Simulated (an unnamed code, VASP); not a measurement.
# GaBSb2 in VASP and in the unnamed code

Contents of INCAR:

```
  ALGO = Normal
  EDIFF = 1E-6
  ENCUT = 520
  GGA = PE
  GGA_COMPAT = F
  ISIF = 2
  ISMEAR = -1
  LASPH = T
  LCHARG = F
  LORBIT = 11
  LORBMOM = T
  LREAL = F
  LSORBIT = T
  LWAVE = F
  MAGMOM = 0 0 0 0 0 0 0 0 0 0 0 0
  NBANDS = 40
  NELM = 150
  PREC = Accurate
  SIGMA = 0.02
```

File KPOINTS:

```
k-points
0
Gamma
  6 6 4
```

Contents of POSCAR:

```
GaBSb2
1.0
    3.9942036049      0.0000000000      0.0000000000
    0.0000000000      3.9942036049      0.0000000000
    0.0000000000      0.0000000000      5.8003750364
B Sb Ga
1 2 1
Direct
    0.0000000000      0.0000000000      0.0000000000
    0.0000000000      0.5000000000      0.2172915758
    0.5000000000      0.0000000000      0.7827084242
    0.5000000000      0.5000000000      0.5000000000
```

Input for the unnamed code:

```yaml
crystal:
  lattice:
    - [3.9942036049, 0.0, 0.0]
    - [0.0, 3.9942036049, 0.0]
    - [0.0, 0.0, 5.8003750364]
  atoms:
    - { symbol: B, position: [0.0, 0.0, 0.0] }
    - { symbol: Sb, position: [0.0, 0.5, 0.2172915758] }
    - { symbol: Ga, position: [0.5, 0.5, 0.5] }
    - { symbol: Sb, position: [0.5, 0.0, 0.7827084242] }
kpoints:
  mp_grid: { grid: [6, 6, 4] }
  band_path:
    path:
      - [0.0, 0.0, 0.0]
      - [0.0, 0.5, 0.0]
      - [0.5, 0.5, 0.0]
      - [0.0, 0.0, 0.5]
      - [0.0, 0.5, 0.5]
      - [0.5, 0.5, 0.5]
    npoints: 1
hamiltonian:
  xc: pbe
scf:
  occupations: { method: fermi_dirac, width: 0.02 }
  n_extra_bands: 10
magnetization:
  noncollinear: true
  spin_orbit: true
output:
  forces: true
  stress: true
  eigenvalues: true
```

Alike in both runs: task single point; functional PBE; k mesh 6 × 6 × 4; occupations fermi-dirac, width 0.02 eV; non-collinear spin, spin-orbit coupling.

```csv
,VASP,unnamed code
version,VASP 6.6.1,unnamed code
potentials or method,"VASP PAW PBE potentials, release 64 (B, Sb, Ga_d)","plane waves, PAW"
plane-wave cutoff (eV),520,420
valence electrons in the cell,26,46
```

```tsv
	VASP	unnamed code	unnamed code less VASP
pressure (GPa)	1.9	1.7	-0.20
rms of the force components (eV/Å)	0.088	0.094	+0.0064
net moment per atom (μB)	0.00	0.00	0.000
```

With one functional, cell and mesh, what is left measures potentials, basis and numerics. VASP's potentials hold 26 valence electrons a cell and the unnamed code's 46, so a difference there can come from the potentials and not from the codes.

Run times:

- unnamed code: 55 s of wall time on 2 threads (processor not recorded), started by `dft run input.yaml --threads 2 --pin off --max-ram 2211MiB --backend cpu --events-out ev --progress --plain --runs-dir out`.

Each run was timed once on a shared host, so it is rough. A run may also have computed things that aren't shown. The unnamed code was a development build.
